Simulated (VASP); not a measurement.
Here is a VASP 6.6.1 calculation.

The input INCAR:

```
  ALGO = Normal
  EDIFF = 1E-7
  ENCUT = 520
  GGA = PE
  ISIF = 2
  ISMEAR = 0
  LASPH = True
  LCHARG = False
  LREAL = False
  LWAVE = False
  NBANDS = 21
  NELM = 80
  PREC = Accurate
  SIGMA = 0.02
```

File KPOINTS:

```
k-points
0
Gamma
  8 8 4
```

File POSCAR:

```
Mg3S2O
1.0
    3.3667005745      0.0000000000      0.0000000000
    0.0000000000      3.3667005745      0.0000000000
    0.0000000000      0.0000000000     10.0844920911
Mg S O
3 2 1
Direct
    0.5000000000      0.0000000000      0.6113859888
    0.0000000000      0.5000000000      0.3886140112
    0.5000000000      0.5000000000      0.0000000000
    0.5000000000      0.0000000000      0.3496731388
    0.0000000000      0.5000000000      0.6503268612
    0.0000000000      0.0000000000      0.0000000000
```

Potentials or basis: VASP PAW PBE potentials, release 64 (Mg, S, O).

The run is started by

```sh
$ cat potpaw_PBE.64/Mg/POTCAR potpaw_PBE.64/S/POTCAR potpaw_PBE.64/O/POTCAR > POTCAR
$ mpirun -np 1 vasp_std > vasp.out
```

(1) What does it give for the pressure?

(2) Predict the largest force.

## Answers

(1) -0.2 GPa.

(2) 0.019 eV/Å.

The PBE single point behind this (6 atoms in its input) needed 56 s (wall time) on one MPI rank of Intel Xeon 6975P-C (Granite Rapids). The host was shared with other jobs, which can slow a run.
